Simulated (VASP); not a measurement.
CdCSe3, 10 atoms in the cell. The typed cell holds 10 atoms: a = 6.307 Å, b = 6.307 Å, c = 7.523 Å, α = 65.22°, β = 90.00°, γ = 60.00°. 

```yaml
Program: VASP 6.6.1
Task: single point
Functional: PBE
Potentials_or_basis: VASP PAW PBE potentials, release 64 (Cd, C, Se)
Cutoff: 520 eV
k_mesh: 6 × 6 × 6
Occupations: fermi-dirac, width 0.1 eV
Spin: no spin polarisation
Dipole_correction: no
k_mesh_for_the_DOS: 9 × 9 × 9
Occupations_for_the_DOS: tetrahedron
Further_INCAR_settings: ALGO = Normal; EDIFF = 1e-06
```

Potentials or basis: VASP PAW PBE potentials, release 64 (Cd, C, Se).

Launch:

```bash
$ cat potpaw_PBE.64/Cd/POTCAR potpaw_PBE.64/C/POTCAR potpaw_PBE.64/Se/POTCAR > POTCAR
$ cp INCAR.step1 INCAR
$ cp KPOINTS.step1 KPOINTS
$ mpirun -np 4 vasp_std > vasp.out
$ cp INCAR.step2 INCAR
$ cp KPOINTS.step2 KPOINTS
$ mpirun -np 4 vasp_std > vasp.out
```

Hardware: 4 MPI ranks on Intel(R) Xeon(R) Platinum 8259CL CPU @ 2.50GHz (Skylake/Cascade Lake), on a shared host.

How long does it take, and how much memory?

It took 19 min on 4 MPI ranks on Intel(R) Xeon(R) Platinum 8259CL CPU @ 2.50GHz (Skylake/Cascade Lake), on a shared host, peak memory 2.4 GiB a rank. Counts: k points 365.
